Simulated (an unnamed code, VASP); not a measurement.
# Two plane-wave programs on CsP4Pb

```
Cs P Pb
1.0
     5.80953    0.00000    0.00000
     0.00000    5.80953    0.00000
     0.00000    0.00000    6.85465
Cs P Pb
1 4 1
Direct
  0.50000 0.50000 0.50000
  0.50000 0.00000 0.14658
  0.00000 0.50000 0.85342
  0.50000 0.00000 0.85342
  0.00000 0.50000 0.14658
  0.00000 0.00000 0.00000
```

Alike in both runs: task relaxation of cell and atoms; functional PBE; k mesh 8 × 8 × 6; occupations gaussian, width 0.1 eV; no spin polarisation.

|  | VASP | unnamed code |
| --- | --- | --- |
| version | VASP 6.6.1 | unnamed code |
| potentials or method | VASP PAW PBE potentials, release 64 (Cs_sv, P, Pb_d) | scalar-relativistic, plane waves, PAW |
| plane-wave cutoff (eV) | 600 | 420 |
| valence electrons in the cell | 43 | 43 |

The unnamed code gave:

- gap on the k mesh at the Fermi level, each at its own relaxed structure (eV): none
- relaxed volume (Å³/atom): 38.56
- relaxed length of the cell vector where the two differ most in proportion (Å): 6.855

Q: What did VASP give for the same quantities?

A: gap on the k mesh at the Fermi level, each at its own relaxed structure (eV): none; relaxed volume (Å³/atom): 38.52; relaxed length of the cell vector where the two differ most in proportion (Å): 6.850.

A gap of «none» marks a metal or a gap that the smearing closes.

Neither program's run includes spin-orbit coupling.

Time and hardware:

|  | VASP | unnamed code |
| --- | --- | --- |
| wall time | not given | 70 s |
| run on | 1 core | 1 thread |
| processor | Intel Xeon 8259CL | Intel Xeon Platinum 8259CL (Skylake/Cascade Lake) |
| launch command | `mpirun -np 1 vasp_std > vasp.out` | `dft run input.yaml --threads 1 --pin off --max-ram 2048MiB --backend cpu --events-out ev --progress --plain --runs-dir out` |

Each time is that of a single run on a shared host, so it is rough. The unnamed code's time covers its whole relaxation, of 2 steps. The unnamed code was a development build.
